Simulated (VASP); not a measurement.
# Si (C2) in VASP: notebook

Runs on Si. Level: LDA. Tasks: single point.

Everything below comes from runs of VASP 6.6.1. Logs are shortened: lines on timing, memory, paths and dates and some standing lists are left out, and cuts for length are marked.

## 1. The cell of the first run

Symmetry: C2, No. 5, monoclinic system. The conventional cell has a = 3.802 Å, b = 6.585 Å, c = 12.641 Å, α = 90.00°, β = 95.75°, γ = 90.00°. Si (site symmetry 1) has 4 Si at 2.33 to 2.67 Å within 3.1 Å. Si (site symmetry 1) has 4 Si at 2.33 to 2.35 Å within 3.1 Å. Si (site symmetry 1) has 4 Si at 2.33 to 2.35 Å within 3.1 Å. Within 3.1 Å of Si (site symmetry 1) lie 4 Si at 2.33 to 2.35 Å.

## 2. Single point, LDA (the part above a cut slid along it)

INCAR reads:

```
PREC = Accurate ; ENCUT = 520
EDIFF = 1E-6 ; ISMEAR = 0
SIGMA = 0.03 ; LREAL = False
LASPH = True ; NELM = 100
ALGO = Normal ; ISIF = 2
LWAVE = False ; LCHARG = False
GGA = CA ; NBANDS = 26
```

KPOINTS reads:

```
regular mesh
0
Gamma
  10 10 3
```

POSCAR reads:

```
Si
1.0
   -3.8016851185      0.0000000000      0.0000000000
   -1.9008425592     -3.2923558898      0.0000000000
   -0.6336141864     -1.0974519633     12.5773876662
Si
8
Direct
    0.3333333333      0.0311606590      0.9065180230
    0.3333333333      0.1978273257      0.4065180230
    0.6666666667      0.6144939923      0.1565180230
    0.6666666667      0.4478273257      0.6565180230
    0.3333333333      0.3021726743      0.0934819770
    0.3333333333      0.1355060077      0.5934819770
    0.6666666667      0.5521726743      0.3434819770
    0.6666666667      0.3855060077      0.8434819770
```

Potentials or basis: VASP PAW LDA potentials, release 64 (Si).

The run is started by

```sh
cat potpaw_LDA.64/Si/POTCAR > POTCAR
mpirun -np 1 vasp_std > vasp.out
```

OUTCAR:

```text
PREC = Accurate
   ENCUT = 520
   EDIFF = 1E-6
   ISMEAR = 0
   LREAL = False
   LASPH = True
   NELM = 100
   ISIF = 2
   GGA = CA

 ion  position               nearest neighbor table
   1  0.333  0.031  0.907-   8 2.33   8 2.33   8 2.33   5 2.67
   2  0.333  0.198  0.407-   7 2.33   7 2.33   7 2.33   6 2.35
   3  0.667  0.614  0.157-   5 2.33   5 2.33   5 2.33   7 2.35
   4  0.667  0.448  0.657-   6 2.33   6 2.33   6 2.33   8 2.35
   5  0.333  0.302  0.093-   3 2.33   3 2.33   3 2.33   1 2.67
   6  0.333  0.136  0.593-   4 2.33   4 2.33   4 2.33   2 2.35
   7  0.667  0.552  0.343-   2 2.33   2 2.33   2 2.33   3 2.35
   8  0.667  0.386  0.843-   1 2.33   1 2.33   1 2.33   4 2.35

  LATTYP: Found a base centered monoclinic cell.
 ALAT       =     3.8016851185
 B/A-ratio  =     1.7320508076
 C/A-ratio  =     3.3251217690
 COS(beta)  =    -0.1002469553

  Lattice vectors:

 A1 = (   3.8016851185,   0.0000000000,   0.0000000000)
 A2 = (  -1.9008425593,   3.2923558898,   0.0000000000)
 A3 = (  -0.6336141864,  -1.0974519633,  12.5773876662)

Analysis of symmetry for initial positions (statically):
=====================================================================
 Subroutine PRICEL returns:
 Original cell was already a primitive cell.

 Routine SETGRP: Setting up the symmetry group for a
 base centered monoclinic supercell.

 Subroutine GETGRP returns: Found  2 space group operations
 (whereof  1 operations were pure point group operations)
 out of a pool of  4 trial point group operations.

The static configuration has the point symmetry C_1 .
 The point group associated with its full space group is C_2 .

Analysis of symmetry for dynamics (positions and initial velocities):
=====================================================================
 Subroutine PRICEL returns:
 Original cell was already a primitive cell.

 Routine SETGRP: Setting up the symmetry group for a
 base centered monoclinic supercell.

 Subroutine GETGRP returns: Found  2 space group operations
 (whereof  1 operations were pure point group operations)
 out of a pool of  4 trial point group operations.

The dynamic configuration has the point symmetry C_1 .
 The point group associated with its full space group is C_2 .

 Subroutine INISYM returns: Found  2 space group operations
 (whereof  1 operations are pure point group operations),
 and found     1 'primitive' translations

----------------------------------------------------------------------------------------

                                     Primitive cell

  volume of cell :     157.4249

  direct lattice vectors                    reciprocal lattice vectors
    -3.801685119  0.000000000  0.000000000    -0.263041249  0.151866936  0.000000000
    -1.900842559 -3.292355890  0.000000000     0.000000000 -0.303733871 -0.026502589
    -0.633614186 -1.097451963 12.577387666     0.000000000  0.000000000  0.079507766

  length of vectors
     3.801685119  3.801685118 12.641065946     0.303733871  0.304887933  0.079507766

  position of ions in fractional coordinates (direct lattice)
     0.333333333  0.031160659  0.906518023
     0.333333333  0.197827326  0.406518023
     0.666666667  0.614493992  0.156518023
     0.666666667  0.447827326  0.656518023
     0.333333333  0.302172674  0.093481977
     0.333333333  0.135506008  0.593481977
     0.666666667  0.552172674  0.343481977
     0.666666667  0.385506008  0.843481977

  ion indices of the primitive-cell ions
   primitive index   ion index
                 1           1
                 2           2
                 3           3
                 4           4
                 5           5
                 6           6
                 7           7
                 8           8

----------------------------------------------------------------------------------------

 KPOINTS: regular mesh

Automatic generation of k-mesh.
 Grid dimensions read from file:
 generate k-points for:   10   10    3

 Generating k-lattice:

  Cartesian coordinates                     Fractional coordinates (reciprocal lattice)
    -0.026304125  0.015186694  0.000000000     0.100000000  0.000000000  0.000000000
     0.000000000 -0.030373387 -0.002650259     0.000000000  0.100000000 -0.000000000
     0.000000000  0.000000000  0.026502589     0.000000000  0.000000000  0.333333333

  Length of vectors
     0.030373387  0.030488793  0.026502589

  Shift w.r.t. Gamma in fractional coordinates (k-lattice)
     0.000000000  0.000000000  0.000000000

 Subroutine IBZKPT returns following result:
 ===========================================

 Found     86 irreducible k-points:

 Following reciprocal coordinates:
            Coordinates               Weight
  0.000000  0.000000  0.000000      1.000000
  0.100000  0.000000 -0.000000      2.000000
  0.200000  0.000000 -0.000000      2.000000
  0.300000  0.000000 -0.000000      2.000000
  0.400000 -0.000000 -0.000000      2.000000
  0.500000  0.000000 -0.000000      1.000000
[... 16 lines left out ...]
  0.000000  0.400000  0.000000      4.000000
  0.100000  0.400000  0.000000      4.000000
 [... further k-points ...]
   k-points           NKPTS =     86   k-points in BZ     NKDIM =     86   number of bands    NBANDS=     26
   number of dos      NEDOS =    301   number of ions     NIONS =      8
   total plane-waves  NPLWV =  75264
   dimension x,y,z NGX =    28 NGY =   28 NGZ =   96
   dimension x,y,z NGXF=    56 NGYF=   56 NGZF=  192
   ions per type =               8
   NGX,Y,Z   is equivalent  to a cutoff of  12.24, 12.24, 12.63 a.u.
   NGXF,Y,Z  is equivalent  to a cutoff of  24.49, 24.49, 25.25 a.u.
 SYSTEM =  unknown system
   PREC   = accura    normal or accurate (medium, high low for compatibility)
   ISTART =      0    job   : 0-new  1-cont  2-samecut
   ICHARG =      2    charge: 1-file 2-atom 10-const
   ISPIN  =      1    spin polarized calculation?
   LNONCOLLINEAR =      F non collinear calculations
   LSORBIT =      F    spin-orbit coupling
   LASPH  =      T    aspherical Exc in radial PAW
   ENCUT  =  520.0 eV  38.22 Ry    6.18 a.u.   7.07  7.07 23.50*2*pi/ulx,y,z
   NELM   =    100;   NELMIN=  2; NELMDL= -5     # of ELM steps
   EDIFF  = 0.1E-05   stopping-criterion for ELM
   LREAL  =      F    real-space projection
   EDIFFG = 0.1E-04   stopping-criterion for IOM
   NSW    =      0    number of steps for IOM
   IBRION =     -1    ionic relax: 0-MD 1-quasi-New 2-CG
   NFREE  =      0    steps in history (QN), initial steepest desc. (CG)
   ISIF   =      2    stress and relaxation
   ISYM   =      2    0-nonsym 1-usesym 2-fastsym
   POTIM  = 0.5000    time-step for ionic-motion
   TEBEG  =    0.0;   TEEND  =   0.0 temperature during run
   PSTRESS=    0.0 pullay stress
   NELECT =      32.0000    total number of electrons
   NUPDOWN=      -1.0000    fix difference up-down
   EMIN   =  10.00;   EMAX   =-10.00  energy-range for DOS
   EFERMI =   0.00;   METHOD = LEGACY
   ISMEAR =     0;   SIGMA  =   0.03  broadening in eV -4-tet -1-fermi 0-gaus
   EFERMI_NEDOS =   21; number of points for ismear=-14 and -15
   IALGO  =     38    algorithm
   IMIX   =      4    mixing-type and parameters
     AMIX     =   0.40;   BMIX     =  1.00
     AMIX_MAG =   1.60;   BMIX_MAG =  1.00
  volume/ion in A,a.u.               =      19.68       132.79
  Fermi-wavevector in a.u.,A,eV,Ry     =   0.962573  1.818999 12.606436  0.926547
  Thomas-Fermi vector in A             =   2.092044
   LORBIT       =      0    0 simple, 1 ext, 2 COOP (PROOUT), +10 PAW based schemes
   GGA     = CA    functional components
   LHFCALC =     F    Hartree Fock is set to
   AEXX    =    0.0000 exact exchange contribution
   IVDW    =     0    specifies the selected vdW correction
   LEPSILON=     F    determine dielectric tensor
   LRPA    =     F    only Hartree local field effects (RPA)
 non-spin polarized calculation
 Gauss-broadening in eV      SIGMA  =   0.03
  energy-cutoff  :      520.00
  volume of cell :      157.42
 maximum number of plane-waves:      4266
   NGX = 15   NGY = 15   NGZ = 47

 number of electron      31.9999998 magnetization

 Free energy of the ion-electron system (eV)
  ---------------------------------------------------
  ext. energy  EPLUGINS =         0.00000000
  ---------------------------------------------------
  free energy    TOTEN  =       -46.79290989 eV

  energy without entropy =      -46.79270274  energy(sigma->0) =      -46.79280631

 E-fermi :   6.1753     XC(G=0):  -9.6937

 val. band max:        6.1134261393   @ k =   0.0000   0.4000   0.3333
 cond. band min:       6.1913298050   @ k =   0.0000   0.1000   0.0000
 fundamental gap:      0.0779036657
 Fermi energy:         6.1753019093

 k-point     1 :       0.0000    0.0000    0.0000
  band No.  band energies     occupation
      1      -6.1164      2.00000
      2      -5.3499      2.00000
      3      -5.2921      2.00000
      4      -3.8209      2.00000
      5      -1.0069      2.00000
      6       1.8679      2.00000
[... 18 lines left out ...]
     25       9.2668      0.00000
     26       9.4683      0.00000

 k-point     2 :       0.1000    0.0000   -0.0000
  band No.  band energies     occupation
      1      -5.9972      2.00000
      2      -5.2322      2.00000
      3      -5.1733      2.00000
      4      -3.7004      2.00000
      5      -0.9357      2.00000
      6       1.8756      2.00000
[... 18 lines left out ...]
     25       9.3925      0.00000
     26       9.5443      0.00000

 k-point     3 :       0.2000    0.0000   -0.0000
  band No.  band energies     occupation
      1      -5.6442      2.00000
      2      -4.8844      2.00000
      3      -4.8218      2.00000
      4      -3.3429      2.00000
      5      -0.7821      2.00000
      6       1.6321      2.00000
[... 18 lines left out ...]
     25       9.9043      0.00000
     26      10.4118      0.00000

 k-point     4 :       0.3000    0.0000   -0.0000
  band No.  band energies     occupation
      1      -5.0759      2.00000
      2      -4.3274      2.00000
      3      -4.2584      2.00000
      4      -2.7635      2.00000
      5      -0.8795      2.00000
      6       0.6132      2.00000
[... 18 lines left out ...]
     25      10.0119      0.00000
     26      10.6520      0.00000

 k-point     5 :       0.4000   -0.0000   -0.0000
  band No.  band energies     occupation
      1      -4.3595      2.00000
      2      -3.6382      2.00000
      3      -3.5606      2.00000
      4      -2.0199      2.00000
      5      -1.6366      2.00000
      6      -0.5709      2.00000
[... 18 lines left out ...]
     25      10.1189      0.00000
     26      10.7405      0.00000

 k-point     6 :       0.5000    0.0000   -0.0000
  band No.  band energies     occupation
      1      -3.8773      2.00000
      2      -3.2000      2.00000
      3      -3.1184      2.00000
      4      -2.2176      2.00000
      5      -1.4984      2.00000
      6      -1.1900      2.00000
[... 427 lines left out ...]
 k-point    21 :       0.5000    0.3000    0.0000
  band No.  band energies     occupation
      1      -4.0028      2.00000
      2      -3.4139      2.00000
      3      -3.1327      2.00000
      4      -1.8175      2.00000
      5      -1.6080      2.00000
      6      -0.8204      2.00000
[... 18 lines left out ...]
     25      10.6091      0.00000
     26      10.8817      0.00000

 k-point    22 :      -0.4000    0.3000    0.0000
  band No.  band energies     occupation
      1      -3.2922      2.00000
      2      -2.8325      2.00000
      3      -2.6157      2.00000
      4      -2.2405      2.00000
      5      -1.3911      2.00000
      6      -1.0474      2.00000
[... 18 lines left out ...]
     25      11.4364      0.00000
     26      11.5250      0.00000

 k-point    23 :       0.0000    0.4000    0.0000
  band No.  band energies     occupation
      1      -4.3192      2.00000
      2      -3.7544      2.00000
      3      -3.3939      2.00000
      4      -2.1310      2.00000
      5      -1.5531      2.00000
      6      -0.7920      2.00000
[... 18 lines left out ...]
     25      10.2398      0.00000
     26      11.4075      0.00000

 k-point    24 :       0.1000    0.4000    0.0000
  band No.  band energies     occupation
      1      -4.6110      2.00000
      2      -4.0350      2.00000
      3      -3.6593      2.00000
      4      -2.3902      2.00000
      5      -1.1470      2.00000
      6      -0.2781      2.00000
[... 18 lines left out ...]
     25      10.5054      0.00000
     26      10.8554      0.00000

 [... further k-points ...]

------------------------ aborting loop because EDIFF is reached ----------------------------------------

  FORCE on cell =-STRESS in cart. coord.  units (eV):
  Direction    XX          YY          ZZ          XY          YZ          ZX
  --------------------------------------------------------------------------------------
  -------------------------------------------------------------------------------------
  Total       -0.2106707     -1.2256657     -0.9695433     -0.8790115      3.4972099      2.0191151
  in kB       -2.1440817    -12.4741013     -9.8674384     -8.9460595     35.5925351     20.5493598
  external PRESSURE =      -8.1618738 kB  Pullay stress =       0.0000000 kB

 VOLUME and BASIS-vectors are now :
 -----------------------------------------------------------------------------
  energy-cutoff  :      520.00
  volume of cell :      157.42
      direct lattice vectors                 reciprocal lattice vectors
    -3.801685119  0.000000000  0.000000000    -0.263041249  0.151866936  0.000000000
    -1.900842559 -3.292355890  0.000000000     0.000000000 -0.303733871 -0.026502589
    -0.633614186 -1.097451963 12.577387666     0.000000000  0.000000000  0.079507766

 POSITION                                       TOTAL-FORCE (eV/Angst)
 -----------------------------------------------------------------------------------
     -1.90084     -1.09745     11.40163        -0.445830     -1.021363      0.802413
     -1.90084     -1.09745      5.11293        -0.000383     -0.006713     -0.021737
     -3.80169     -2.19490      1.96859        -0.101124     -0.045806     -0.020911
     -3.80169     -2.19490      8.25728        -0.130781     -0.100655     -0.099421
     -1.90084     -1.09745      1.17576         0.661611      0.896782     -0.802413
     -1.90084     -1.09745      7.46445         0.005622      0.003689      0.021737
     -3.80169     -2.19490      4.32011         0.021779      0.163588      0.099421
     -3.80169     -2.19490     10.60880        -0.010893      0.110479      0.020911
 -----------------------------------------------------------------------------------
    total drift:                                0.000029     -0.000029     -0.000001

  FREE ENERGIE OF THE ION-ELECTRON SYSTEM (eV)
  ---------------------------------------------------
  free  energy   TOTEN  =       -46.7929098860 eV

  energy  without entropy=      -46.7927027403  energy(sigma->0) =      -46.79280631
```

Run time: 2 min. Hardware: 1 thread of Intel Xeon 6975P-C (Granite Rapids), shared host; peak memory 0.35 GiB.

What came out:

```
Free energy            : -46.7929 eV
Pressure               : -0.8 GPa
Largest force          : 1.373 eV/Å
Band gap on the k mesh : zero (bands 16 and 17 overlap by 0.09 eV)
```

Forces in eV/Å, atoms in the order of the input:
```
Si  -0.446 -1.021  0.802
Si   0.000 -0.007 -0.022
Si  -0.101 -0.046 -0.021
Si  -0.131 -0.101 -0.099
Si   0.662  0.897 -0.802
Si   0.006  0.004  0.022
Si   0.022  0.164  0.099
Si  -0.011  0.110  0.021
```

Stress tensor (GPa, compression positive):
```
-0.21 -0.89  2.05
-0.89 -1.25  3.56
 2.05  3.56 -0.99
```

Levels at points of the mesh, in eV from the Fermi level:
```csv
k point,band 12,band 13,band 14,band 15,band 16,band 17,band 18,band 19,band 20,band 21
"(0.00, 0.00, 0.00)",-0.77,-0.59,-0.30,-0.06,0.03,1.23,1.57,1.98,2.03,2.32
"(0.50, 0.00, 0.00)",-2.81,-2.48,-2.09,-2.02,-1.61,0.13,0.51,0.96,1.55,1.81
"(0.00, 0.50, 0.00)",-2.65,-2.57,-2.34,-1.76,-1.32,0.10,0.40,0.82,1.22,2.01
```

Caveat: the cell differs from its parent crystal (the part above a cut slid along it); semilocal functionals underestimate gaps, and a narrow one can read as zero; forces of over 1 eV/Å act on the atoms, so gaps and moduli don't describe the material at rest.

## 3. Single point, LDA (the part above a cut slid along it)

INCAR reads:

```
SYSTEM = Si
PREC = Accurate ; ENCUT = 520
EDIFF = 1E-7 ; ISMEAR = 0
SIGMA = 0.03 ; LREAL = .FALSE.
LASPH = .TRUE. ; NELM = 60
ALGO = Normal ; ISIF = 2
LWAVE = .FALSE. ; LCHARG = .FALSE.
NBANDS = 26
```

KPOINTS reads:

```
regular mesh
0
G
  10 10 3
  0 0 0
```

POSCAR reads:

```
Si
1.0
   -3.8016851185      0.0000000000      0.0000000000
   -1.9008425592     -3.2923558898      0.0000000000
   -0.7920177330     -1.3718149541     12.5773876662
Si
8
Direct
    0.3333333333     -0.0443825096      0.9065180230
    0.3333333333      0.1639508237      0.4065180230
    0.6666666667      0.6014508237      0.1565180230
    0.6666666667      0.3931174904      0.6565180230
    0.3333333333      0.2943825096      0.0934819770
    0.3333333333      0.0860491762      0.5934819770
    0.6666666667      0.5235491762      0.3434819770
    0.6666666667      0.3152158429      0.8434819770
```

Potentials or basis: VASP PAW LDA potentials, release 64 (Si).

The run is started by

```sh
cat potpaw_LDA.64/Si/POTCAR > POTCAR
mpirun -np 1 vasp_std > vasp.out
```

Wall time 2.2 min (1 thread of Intel Xeon 6975P-C (Granite Rapids), shared host); peak memory 0.36 GiB.

The run converged. Its results:

- Free energy: -46.4371 eV
- Pressure: -0.9 GPa
- Largest force: 1.113 eV/Å
- Band gap on the k mesh: zero (bands 16 and 17 overlap by 0.42 eV)

Forces on the atoms (eV/Å):
```
Si  -0.289 -0.804  0.713
Si  -0.002  0.012 -0.032
Si  -0.069 -0.013 -0.003
Si  -0.130 -0.043 -0.144
Si   0.552  0.652 -0.713
Si  -0.011 -0.004  0.032
Si  -0.028  0.134  0.144
Si  -0.023  0.066  0.003
```

Stress tensor (GPa, compression positive):
```
-0.59 -1.15  1.57
-1.15 -1.92  2.73
 1.57  2.73 -0.11
```

Levels at points of the mesh, in eV from the Fermi level:
```tsv
k point	band 12	band 13	band 14	band 15	band 16	band 17	band 18	band 19	band 20	band 21
(0.00, 0.00, 0.00)	-0.50	-0.20	-0.06	0.15	0.26	1.49	1.65	2.25	2.26	2.55
(0.50, 0.00, 0.00)	-2.62	-2.24	-1.69	-1.68	-1.47	0.10	0.78	1.24	1.79	1.99
(0.00, 0.50, 0.00)	-2.42	-2.38	-2.05	-1.47	-0.89	0.04	0.67	1.02	1.47	2.25
```

Caveat: the cell differs from its parent crystal (the part above a cut slid along it); semilocal functionals underestimate gaps, and a narrow one can read as zero; forces of over 1 eV/Å act on the atoms, so gaps and moduli don't describe the material at rest.

The gap in the log of VASP goes by the Fermi energy; the results here count the filled bands.